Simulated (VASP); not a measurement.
# Ba in VASP: single point with PBE

Aim: the single point of Ba with PBE.

Everything below comes from runs of VASP 6.6.1. Logs are shortened: lines on timing, memory, paths and dates and some standing lists are left out, and cuts for length are marked.

**1. The cell of the first run**

The cell holds a sublattice, 2 atoms: a = 5.797 Å, b = 5.797 Å, c = 5.797 Å, α = 60.00°, β = 60.00°, γ = 60.00°.

**2. Single point, PBE**

Contents of INCAR:

```
PREC     = Accurate       # precision mode
ENCUT    = 400            # plane-wave cutoff, eV
EDIFF    = 1E-6           # SCF threshold, eV
ISMEAR   = 0              # smearing method
SIGMA    = 0.1            # smearing width, eV
LREAL    = False          # projectors in reciprocal space
LASPH    = True           # aspherical terms in the spheres
NELM     = 120            # most SCF steps
ALGO     = Normal         # electronic algorithm
ISIF     = 2              # what is computed and relaxed
LWAVE    = False          # write WAVECAR
LCHARG   = False          # write CHGCAR
GGA      = PE             # functional
NBANDS   = 17             # bands
GGA_COMPAT= False
```

Contents of KPOINTS:

```
Automatic mesh
0
Gamma
  6 6 6
```

Contents of POSCAR:

```
Ba
1.0
    0.0000000000      4.0992603600      4.0992603600
    4.0992603600      0.0000000000      4.0992603600
    4.0992603600      4.0992603600      0.0000000000
Ba
2
Direct
    0.2500000000      0.2500000000      0.2500000000
    0.7500000000      0.7500000000      0.7500000000
```

Potentials or basis: VASP PAW PBE potentials, release 64 (Ba_sv).

Run with:

```bash
> cat potpaw_PBE.64/Ba_sv/POTCAR > POTCAR
> mpirun -np 1 vasp_std > vasp.out
```

OUTCAR:

```text
PREC = Accurate
   ENCUT = 400
   EDIFF = 1E-6
   ISMEAR = 0
   LREAL = False
   LASPH = True
   NELM = 120
   ISIF = 2
   GGA = PE

 ion  position               nearest neighbor table
   1  0.250  0.250  0.250-   2 4.10   2 4.10   2 4.10   2 4.10   2 4.10   2 4.10
   2  0.750  0.750  0.750-   1 4.10   1 4.10   1 4.10   1 4.10   1 4.10   1 4.10

  LATTYP: Found a face centered cubic cell.
 ALAT       =     8.1985207200

  Lattice vectors:

 A1 = (   0.0000000000,   4.0992603600,   4.0992603600)
 A2 = (   4.0992603600,   0.0000000000,   4.0992603600)
 A3 = (   4.0992603600,   4.0992603600,   0.0000000000)

Analysis of symmetry for initial positions (statically):
=====================================================================
 Subroutine PRICEL returns following result:

  LATTYP: Found a simple cubic cell.
 ALAT       =     4.0992603600

  Lattice vectors:

 A1 = (  -4.0992603600,   0.0000000000,   0.0000000000)
 A2 = (   0.0000000000,   0.0000000000,   4.0992603600)
 A3 = (   0.0000000000,   4.0992603600,   0.0000000000)

   2 primitive cells build up your supercell.

 Routine SETGRP: Setting up the symmetry group for a
 face centered cubic supercell.

 Subroutine GETGRP returns: Found 48 space group operations
 (whereof 48 operations were pure point group operations)
 out of a pool of 48 trial point group operations.

The static configuration has the point symmetry O_h .

Analysis of symmetry for dynamics (positions and initial velocities):
=====================================================================
 Subroutine PRICEL returns following result:

  LATTYP: Found a simple cubic cell.
 ALAT       =     4.0992603600

  Lattice vectors:

 A1 = (  -4.0992603600,   0.0000000000,   0.0000000000)
 A2 = (   0.0000000000,   0.0000000000,   4.0992603600)
 A3 = (   0.0000000000,   4.0992603600,   0.0000000000)

   2 primitive cells build up your supercell.

 Routine SETGRP: Setting up the symmetry group for a
 face centered cubic supercell.

 Subroutine GETGRP returns: Found 48 space group operations
 (whereof 48 operations were pure point group operations)
 out of a pool of 48 trial point group operations.

The dynamic configuration has the point symmetry O_h .

 Subroutine INISYM returns: Found 48 space group operations
 (whereof 48 operations are pure point group operations),
 and found     2 'primitive' translations

----------------------------------------------------------------------------------------

                                     Primitive cell

  volume of cell :      68.8837

  direct lattice vectors                    reciprocal lattice vectors
    -4.099260360  0.000000000  0.000000000    -0.243946447  0.000000000  0.000000000
     0.000000000  0.000000000  4.099260360     0.000000000  0.000000000  0.243946447
     0.000000000  4.099260360  0.000000000     0.000000000  0.243946447  0.000000000

  length of vectors
     4.099260360  4.099260360  4.099260360     0.243946447  0.243946447  0.243946447

  position of ions in fractional coordinates (direct lattice)
     0.500000000  0.500000000  0.500000000

  ion indices of the primitive-cell ions
   primitive index   ion index
                 1           1

----------------------------------------------------------------------------------------

 KPOINTS: Automatic mesh

Automatic generation of k-mesh.
 Grid dimensions read from file:
 generate k-points for:    6    6    6

 Generating k-lattice:

  Cartesian coordinates                     Fractional coordinates (reciprocal lattice)
    -0.020328871  0.020328871  0.020328871     0.166666667  0.000000000  0.000000000
     0.020328871 -0.020328871  0.020328871     0.000000000  0.166666667  0.000000000
     0.020328871  0.020328871 -0.020328871     0.000000000  0.000000000  0.166666667

  Length of vectors
     0.035210637  0.035210637  0.035210637

  Shift w.r.t. Gamma in fractional coordinates (k-lattice)
     0.000000000  0.000000000  0.000000000

 Subroutine IBZKPT returns following result:
 ===========================================

 Found     16 irreducible k-points:

 Following reciprocal coordinates:
            Coordinates               Weight
  0.000000  0.000000  0.000000      1.000000
  0.166667  0.000000  0.000000      8.000000
  0.333333  0.000000  0.000000      8.000000
  0.500000  0.000000  0.000000      4.000000
  0.166667  0.166667  0.000000      6.000000
  0.333333  0.166667  0.000000     24.000000
[... 8 lines left out ...]
 -0.333333  0.333333  0.166667     24.000000
 -0.333333  0.500000  0.166667     12.000000
   k-points           NKPTS =     16   k-points in BZ     NKDIM =     16   number of bands    NBANDS=     17
   number of dos      NEDOS =    301   number of ions     NIONS =      2
   total plane-waves  NPLWV =  64000
   dimension x,y,z NGX =    40 NGY =   40 NGZ =   40
   dimension x,y,z NGXF=    80 NGYF=   80 NGZF=   80
   ions per type =               2
   NGX,Y,Z   is equivalent  to a cutoff of  11.47, 11.47, 11.47 a.u.
   NGXF,Y,Z  is equivalent  to a cutoff of  22.94, 22.94, 22.94 a.u.
 SYSTEM =  unknown system
   PREC   = accura    normal or accurate (medium, high low for compatibility)
   ISTART =      0    job   : 0-new  1-cont  2-samecut
   ICHARG =      2    charge: 1-file 2-atom 10-const
   ISPIN  =      1    spin polarized calculation?
   LNONCOLLINEAR =      F non collinear calculations
   LSORBIT =      F    spin-orbit coupling
   LASPH  =      T    aspherical Exc in radial PAW
   ENCUT  =  400.0 eV  29.40 Ry    5.42 a.u.   9.45  9.45  9.45*2*pi/ulx,y,z
   NELM   =    120;   NELMIN=  2; NELMDL= -5     # of ELM steps
   EDIFF  = 0.1E-05   stopping-criterion for ELM
   LREAL  =      F    real-space projection
   EDIFFG = 0.1E-04   stopping-criterion for IOM
   NSW    =      0    number of steps for IOM
   IBRION =     -1    ionic relax: 0-MD 1-quasi-New 2-CG
   NFREE  =      0    steps in history (QN), initial steepest desc. (CG)
   ISIF   =      2    stress and relaxation
   ISYM   =      2    0-nonsym 1-usesym 2-fastsym
   POTIM  = 0.5000    time-step for ionic-motion
   TEBEG  =    0.0;   TEEND  =   0.0 temperature during run
   PSTRESS=    0.0 pullay stress
   NELECT =      20.0000    total number of electrons
   NUPDOWN=      -1.0000    fix difference up-down
   EMIN   =  10.00;   EMAX   =-10.00  energy-range for DOS
   EFERMI =   0.00;   METHOD = LEGACY
   ISMEAR =     0;   SIGMA  =   0.10  broadening in eV -4-tet -1-fermi 0-gaus
   EFERMI_NEDOS =   21; number of points for ismear=-14 and -15
   IALGO  =     38    algorithm
   IMIX   =      4    mixing-type and parameters
     AMIX     =   0.40;   BMIX     =  1.00
     AMIX_MAG =   1.60;   BMIX_MAG =  1.00
  volume/ion in A,a.u.               =      68.88       464.85
  Fermi-wavevector in a.u.,A,eV,Ry     =   0.860404  1.625929 10.072337  0.740296
  Thomas-Fermi vector in A             =   1.977904
   LORBIT       =      0    0 simple, 1 ext, 2 COOP (PROOUT), +10 PAW based schemes
   GGA     = PE    functional components
   LHFCALC =     F    Hartree Fock is set to
   AEXX    =    0.0000 exact exchange contribution
   IVDW    =     0    specifies the selected vdW correction
   LEPSILON=     F    determine dielectric tensor
   LRPA    =     F    only Hartree local field effects (RPA)
 non-spin polarized calculation
 Gauss-broadening in eV      SIGMA  =   0.10
  energy-cutoff  :      400.00
  volume of cell :      137.77
 maximum number of plane-waves:      2529
 NGX is ok and might be reduce to    40
   NGX = 19   NGY = 19   NGZ = 19

 number of electron      20.0000003 magnetization

 Free energy of the ion-electron system (eV)
  ---------------------------------------------------
  ext. energy  EPLUGINS =         0.00000000
  ---------------------------------------------------
  free energy    TOTEN  =        -3.16478632 eV

  energy without entropy =       -3.15483291  energy(sigma->0) =       -3.15980962

 E-fermi :   1.3484     XC(G=0):  -7.1127

 val. band max:        1.3395546997   @ k =   0.0000   0.0000   0.0000
 cond. band min:       1.3485387865   @ k =  -0.3333   0.3333   0.0000
 fundamental gap:      0.0089840868
 Fermi energy:         1.3484275617

 k-point     1 :       0.0000    0.0000    0.0000
  band No.  band energies     occupation
      1     -28.0031      2.00000
      2     -27.8923      2.00000
      3     -13.2970      2.00000
      4     -13.2970      2.00000
      5     -13.2970      2.00000
      6     -12.9211      2.00000
[... 9 lines left out ...]
     16       5.6458      0.00000
     17       5.6458      0.00000

 k-point     2 :       0.1667    0.0000    0.0000
  band No.  band energies     occupation
      1     -27.9955      2.00000
      2     -27.8996      2.00000
      3     -13.2793      2.00000
      4     -13.2747      2.00000
      5     -13.2747      2.00000
      6     -12.9556      2.00000
[... 9 lines left out ...]
     16       5.2626      0.00000
     17       5.2855      0.00000

 k-point     3 :       0.3333    0.0000    0.0000
  band No.  band energies     occupation
      1     -27.9750      2.00000
      2     -27.9197      2.00000
      3     -13.2264      2.00000
      4     -13.2117      2.00000
      5     -13.2117      2.00000
      6     -13.0416      2.00000
[... 9 lines left out ...]
     16       4.3395      0.00000
     17       4.3578      0.00000

 k-point     4 :       0.5000    0.0000    0.0000
  band No.  band energies     occupation
      1     -27.9472      2.00000
      2     -27.9472      2.00000
      3     -13.1422      2.00000
      4     -13.1422      2.00000
      5     -13.1209      2.00000
      6     -13.1209      2.00000
[... 9 lines left out ...]
     16       3.6363      0.00000
     17       3.6385      0.00000

 k-point     5 :       0.1667    0.1667    0.0000
  band No.  band energies     occupation
      1     -27.9937      2.00000
      2     -27.9014      2.00000
      3     -13.3135      2.00000
      4     -13.3135      2.00000
      5     -13.1857      2.00000
      6     -13.0565      2.00000
[... 9 lines left out ...]
     16       4.9319      0.00000
     17       4.9321      0.00000

 k-point     6 :       0.3333    0.1667    0.0000
  band No.  band energies     occupation
      1     -27.9793      2.00000
      2     -27.9153      2.00000
      3     -13.3061      2.00000
      4     -13.3026      2.00000
      5     -13.1789      2.00000
      6     -13.0783      2.00000
[... 9 lines left out ...]
     16       4.1980      0.00000
     17       4.2287      0.00000
[... 121 lines left out ...]
 k-point    13 :       0.5000    0.5000    0.0000
  band No.  band energies     occupation
      1     -27.9652      2.00000
      2     -27.9283      2.00000
      3     -13.4335      2.00000
      4     -13.3622      2.00000
      5     -13.3622      2.00000
      6     -12.8743      2.00000
[... 9 lines left out ...]
     16       4.1404      0.00000
     17       4.1923      0.00000

 k-point    14 :       0.5000    0.3333    0.1667
  band No.  band energies     occupation
      1     -27.9655      2.00000
      2     -27.9286      2.00000
      3     -13.3638      2.00000
      4     -13.2960      2.00000
      5     -13.2314      2.00000
      6     -13.0161      2.00000
[... 9 lines left out ...]
     16       3.6516      0.00000
     17       4.1629      0.00000

 k-point    15 :      -0.3333    0.3333    0.1667
  band No.  band energies     occupation
      1     -27.9469      2.00000
      2     -27.9469      2.00000
      3     -13.3624      2.00000
      4     -13.3624      2.00000
      5     -13.1269      2.00000
      6     -13.1269      2.00000
[... 9 lines left out ...]
     16       3.3089      0.00000
     17       4.4354      0.00000

 k-point    16 :      -0.3333    0.5000    0.1667
  band No.  band energies     occupation
      1     -27.9561      2.00000
      2     -27.9376      2.00000
      3     -13.4159      2.00000
      4     -13.3803      2.00000
      5     -13.2463      2.00000
      6     -13.0027      2.00000
[... 9 lines left out ...]
     16       3.8061      0.00000
     17       4.0196      0.00000

------------------------ aborting loop because EDIFF is reached ----------------------------------------

  FORCE on cell =-STRESS in cart. coord.  units (eV):
  Direction    XX          YY          ZZ          XY          YZ          ZX
  --------------------------------------------------------------------------------------
  -------------------------------------------------------------------------------------
  Total       -0.5194890     -0.5194890     -0.5194890     -0.0000000      0.0000000     -0.0000000
  in kB       -6.0414399     -6.0414399     -6.0414399     -0.0000000      0.0000000     -0.0000000
  external PRESSURE =      -6.0414399 kB  Pullay stress =       0.0000000 kB

 VOLUME and BASIS-vectors are now :
 -----------------------------------------------------------------------------
  energy-cutoff  :      400.00
  volume of cell :      137.77
      direct lattice vectors                 reciprocal lattice vectors
     0.000000000  4.099260360  4.099260360    -0.121973223  0.121973223  0.121973223
     4.099260360  0.000000000  4.099260360     0.121973223 -0.121973223  0.121973223
     4.099260360  4.099260360  0.000000000     0.121973223  0.121973223 -0.121973223

 POSITION                                       TOTAL-FORCE (eV/Angst)
 -----------------------------------------------------------------------------------
      2.04963      2.04963      2.04963         0.000000     -0.000000     -0.000000
      6.14889      6.14889      6.14889        -0.000000      0.000000      0.000000
 -----------------------------------------------------------------------------------
    total drift:                                0.000000     -0.000000      0.000000

  FREE ENERGIE OF THE ION-ELECTRON SYSTEM (eV)
  ---------------------------------------------------
  free  energy   TOTEN  =        -3.1647863212 eV

  energy  without entropy=       -3.1548329100  energy(sigma->0) =       -3.15980962
```

It took 31 s on 1 thread of Intel Xeon Platinum 8259CL at 2.50GHz (Skylake/Cascade Lake), shared host; peak memory 0.23 GiB.

What came out:

* Free energy: -3.1648 eV
* Pressure: -0.6 GPa
* Band gap on the k mesh: zero (band 10 reaches 1.35 eV, above the bottom of band 11 at 1.34 eV)

Caveat: spin-orbit coupling is left out, which moves the levels of the heavy elements.
